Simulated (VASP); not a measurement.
# TaSeS in VASP: single point with PBE+D3(BJ)

Aim: the single point of TaSeS with PBE+D3(BJ).

Program: VASP 6.6.1. These are calculated values, not measurements. Logs are shortened: lines on timing, memory, paths and dates and some standing lists are left out, and cuts for length are marked.

### Step 1. The cell of the first run

The cell holds a slab with vacuum, 3 atoms: a = 3.375 Å, b = 3.375 Å, c = 23.982 Å, α = 90.00°, β = 90.00°, γ = 120.00°.

### Step 2. Single point, PBE+D3(BJ)

INCAR

```
SYSTEM = TaSeS
PREC     = Accurate       ! precision mode
ENCUT    = 400            ! plane-wave cutoff, eV
EDIFF    = 1E-6           ! SCF threshold, eV
ISMEAR   = 0              ! smearing method
SIGMA    = 0.1            ! smearing width, eV
LREAL    = .FALSE.        ! projectors in reciprocal space
LASPH    = .TRUE.         ! aspherical terms in the spheres
NELM     = 120            ! most SCF steps
ALGO     = Normal         ! electronic algorithm
ISIF     = 2              ! what is computed and relaxed
LWAVE    = .FALSE.        ! write WAVECAR
LCHARG   = .FALSE.        ! write CHGCAR
LDIPOL   = .TRUE.       
IDIPOL   = 3            
DIPOL    = 0.5 0.5 0.257
GGA      = PE             ! functional
IVDW     = 12             ! dispersion correction
NBANDS   = 18             ! bands
GGA_COMPAT= .FALSE.      
NELMDL   = -8
```

KPOINTS

```
Automatic mesh
0
G
  12 12 1
  0 0 0
```

POSCAR

```
TaSeS
1.0
    3.3748481871      0.0000000000      0.0000000000
   -1.6874240936      2.9227042639      0.0000000000
    0.0000000000      0.0000000000     23.9821474766
Ta S Se
1 1 1
Direct
    0.0000000000      0.0000000000      0.2597036516
    0.3333333333      0.6666666667      0.3227848443
    0.3333333333      0.6666666667      0.1876395767
```

Potentials or basis: VASP PAW PBE potentials, release 64 (Ta_pv, S, Se).

The run is started by

```
$ cat potpaw_PBE.64/Ta_pv/POTCAR potpaw_PBE.64/S/POTCAR potpaw_PBE.64/Se/POTCAR > POTCAR
$ mpirun -np 1 vasp_std > vasp.out
```

OUTCAR:

```text
SYSTEM = TaSeS
   PREC = Accurate
   ENCUT = 400
   EDIFF = 1E-6
   ISMEAR = 0
   LREAL = .FALSE.
   LASPH = .TRUE.
   NELM = 120
   ISIF = 2
   GGA = PE
   IVDW = 12
   NELMDL = -8
 IVDW          = 12

 ion  position               nearest neighbor table
   1  0.000  0.000  0.260-   2 2.47   2 2.47   2 2.47   3 2.60   3 2.60   3 2.60
   2  0.333  0.667  0.323-   1 2.47   1 2.47   1 2.47
   3  0.333  0.667  0.188-   1 2.60   1 2.60   1 2.60

  LATTYP: Found a hexagonal cell.
 ALAT       =     3.3748481871
 C/A-ratio  =     7.1061411201

  Lattice vectors:

 A1 = (   3.3748481871,   0.0000000000,   0.0000000000)
 A2 = (  -1.6874240936,   2.9227042639,   0.0000000000)
 A3 = (   0.0000000000,   0.0000000000,  23.9821474766)

Analysis of symmetry for initial positions (statically):
=====================================================================
 Subroutine PRICEL returns:
 Original cell was already a primitive cell.

 Routine SETGRP: Setting up the symmetry group for a
 hexagonal supercell.

 Subroutine GETGRP returns: Found  6 space group operations
 (whereof  6 operations were pure point group operations)
 out of a pool of 24 trial point group operations.

The static configuration has the point symmetry C_3v.

Analysis of symmetry for dynamics (positions and initial velocities):
=====================================================================
 Subroutine PRICEL returns:
 Original cell was already a primitive cell.

 Routine SETGRP: Setting up the symmetry group for a
 hexagonal supercell.

 Subroutine GETGRP returns: Found  6 space group operations
 (whereof  6 operations were pure point group operations)
 out of a pool of 24 trial point group operations.

The dynamic configuration has the point symmetry C_3v.

 Subroutine INISYM returns: Found  6 space group operations
 (whereof  6 operations are pure point group operations),
 and found     1 'primitive' translations

----------------------------------------------------------------------------------------

                                     Primitive cell

  volume of cell :     236.5523

  direct lattice vectors                    reciprocal lattice vectors
     3.374848187  0.000000000  0.000000000     0.296309625  0.171074442  0.000000000
    -1.687424094  2.922704264  0.000000000     0.000000000  0.342148883  0.000000000
     0.000000000  0.000000000 23.982147477     0.000000000  0.000000000  0.041697684

  length of vectors
     3.374848187  3.374848187 23.982147477     0.342148883  0.342148883  0.041697684

  position of ions in fractional coordinates (direct lattice)
[... 85 lines left out ...]
   PSTRESS=    0.0 pullay stress
   NELECT =      23.0000    total number of electrons
   NUPDOWN=      -1.0000    fix difference up-down
   EMIN   =  10.00;   EMAX   =-10.00  energy-range for DOS
   EFERMI =   0.00;   METHOD = LEGACY
   ISMEAR =     0;   SIGMA  =   0.10  broadening in eV -4-tet -1-fermi 0-gaus
   EFERMI_NEDOS =   21; number of points for ismear=-14 and -15
   IALGO  =     38    algorithm
   IMIX   =      4    mixing-type and parameters
     AMIX     =   0.40;   BMIX     =  1.00
     AMIX_MAG =   1.60;   BMIX_MAG =  1.00
  volume/ion in A,a.u.               =      78.85       532.11
  Fermi-wavevector in a.u.,A,eV,Ry     =   0.752792  1.422571  7.710366  0.566696
  Thomas-Fermi vector in A             =   1.850084
   LORBIT       =      0    0 simple, 1 ext, 2 COOP (PROOUT), +10 PAW based schemes
   GGA     = PE    functional components
   LHFCALC =     F    Hartree Fock is set to
   AEXX    =    0.0000 exact exchange contribution
   IVDW    =    12    specifies the selected vdW correction
   LEPSILON=     F    determine dielectric tensor
   LRPA    =     F    only Hartree local field effects (RPA)
 non-spin polarized calculation
 Gauss-broadening in eV      SIGMA  =   0.10
  energy-cutoff  :      400.00
  volume of cell :      236.55
 maximum number of plane-waves:      4377
 NGX is ok and might be reduce to    24
   NGX = 11   NGY = 11   NGZ = 79

 dipolmoment           0.000000      0.000000     -0.000005 electrons x Angstroem

 number of electron      23.0000002 magnetization

 dipolmoment           0.000000      0.000000      0.013074 electrons x Angstroem

 Free energy of the ion-electron system (eV)
  ---------------------------------------------------
  ext. energy  EPLUGINS =         0.00000000
  ---------------------------------------------------
  free energy    TOTEN  =       -22.22937361 eV

  energy without entropy =      -22.21728111  energy(sigma->0) =      -22.22332736

 E-fermi :  -2.9660     XC(G=0):  -3.1499

 val. band max:       -3.0050856469   @ k =   0.2500  -0.0000   0.0000
 cond. band min:      -2.9038799766   @ k =   0.3333   0.1667   0.0000
 fundamental gap:      0.1012056703
 Fermi energy:        -2.9659839414

 k-point     1 :       0.0000    0.0000    0.0000
  band No.  band energies     occupation
      1     -37.5387      2.00000
      2     -37.4429      2.00000
      3     -37.4429      2.00000
      4     -17.0805      2.00000
      5     -15.7066      2.00000
      6      -8.5589      2.00000
[... 376 lines left out ...]
      5     -14.9358      2.00000
      6      -7.8365      2.00000
[... 10 lines left out ...]
     17       3.5784      0.00000
     18       3.9645      0.00000

------------------------ aborting loop because EDIFF is reached ----------------------------------------

 vacuum level on the upper side and lower side of the slab       (xc-potential included)         0.099        -0.140

 Edisp (eV)   -0.90544

 E8    (eV) :    -0.4243

  FORCE on cell =-STRESS in cart. coord.  units (eV):
  Direction    XX          YY          ZZ          XY          YZ          ZX
  --------------------------------------------------------------------------------------
  -------------------------------------------------------------------------------------
  Total       0.02295     0.02295     0.07859    -0.00000    -0.00000    -0.00000
  in kB       0.15546     0.15546     0.53232    -0.00000    -0.00000    -0.00000
  external pressure =        0.28 kB  Pullay stress =        0.00 kB

 VOLUME and BASIS-vectors are now :
 -----------------------------------------------------------------------------
  energy-cutoff  :      400.00
  volume of cell :      236.55
      direct lattice vectors                 reciprocal lattice vectors
     3.374848187  0.000000000  0.000000000     0.296309625  0.171074442  0.000000000
    -1.687424094  2.922704264  0.000000000     0.000000000  0.342148883  0.000000000
     0.000000000  0.000000000 23.982147477     0.000000000  0.000000000  0.041697684

 POSITION                                       TOTAL-FORCE (eV/Angst)
 -----------------------------------------------------------------------------------
      0.00000      0.00000      6.22825         0.000000      0.000000      0.013660
     -0.00000      1.94847      7.74107         0.000000     -0.000000      0.025367
     -0.00000      1.94847      4.50000        -0.000000      0.000000     -0.039027
 -----------------------------------------------------------------------------------
    total drift:                                0.000000     -0.000000      0.000260

  FREE ENERGIE OF THE ION-ELECTRON SYSTEM (eV)
  ---------------------------------------------------
  free  energy   TOTEN  =       -23.1348157492 eV

  energy  without entropy=      -23.1227232516  energy(sigma->0) =      -23.12876950

 vacuum level on the upper side and lower side of the slab         2.639         2.399
```

OSZICAR:

```text
N       E                     dE             d eps       ncg     rms          rms(c)
DAV:   1     0.120012883924E+03    0.12001E+03   -0.92751E+03   836   0.768E+02
DAV:   2    -0.112120603405E+02   -0.13122E+03   -0.12913E+03   902   0.182E+02
DAV:   3    -0.234008309068E+02   -0.12189E+02   -0.12113E+02  1002   0.550E+01
DAV:   4    -0.235849202911E+02   -0.18409E+00   -0.18375E+00   956   0.790E+00
[... 17 lines left out ...]
DAV:  22    -0.222293547802E+02   -0.33263E-04   -0.68061E-07   736   0.260E-03    0.158E-03
DAV:  23    -0.222293658316E+02   -0.11051E-04   -0.35539E-07   748   0.185E-03    0.586E-04
DAV:  24    -0.222293717012E+02   -0.58697E-05   -0.16456E-07   684   0.120E-03    0.457E-04
DAV:  25    -0.222293728507E+02   -0.11495E-05   -0.20335E-08   610   0.420E-04    0.181E-04
DAV:  26    -0.222293736070E+02   -0.75632E-06   -0.17368E-08   602   0.341E-04
   1 F= -.23134816E+02 E0= -.23128770E+02  d E =-.120925E-01
```

stdout:

```text
POSCAR found type information on POSCAR TaS Se
 POSCAR found :  3 types and       3 ions
 scaLAPACK will be used
 LDA part: xc-table for (Slater+PW92), standard interpolation
 POSCAR, INCAR and KPOINTS ok, starting setup
 FFT: planning ... GRIDC
 FFT: planning ... GRID_SOFT
 FFT: planning ... GRID
 WAVECAR not read
 entering main loop
```

It took 89 s on 1 thread of Intel Xeon 8481C, shared host; peak memory 0.32 GiB.

What came out:

```yaml
Free_energy: -23.1348 eV
Largest_force: 0.039 eV/Å
Band_gap_on_the_k_mesh: zero (an odd number of electrons rules out a gap without spin polarisation)
Dispersion_energy_per_atom: -0.302 eV
```

Forces in eV/Å, atoms in the order of the input:
```
Ta   0.000  0.000  0.014
S    0.000  0.000  0.025
Se   0.000  0.000 -0.039
```

Caveat: spin-orbit coupling is left out, which moves the levels of the heavy elements; an odd number of electrons without spin polarisation forces a metal; a magnetic or distorted state may lie lower.

The gap in the log of VASP goes by the Fermi energy; the results here count the filled bands.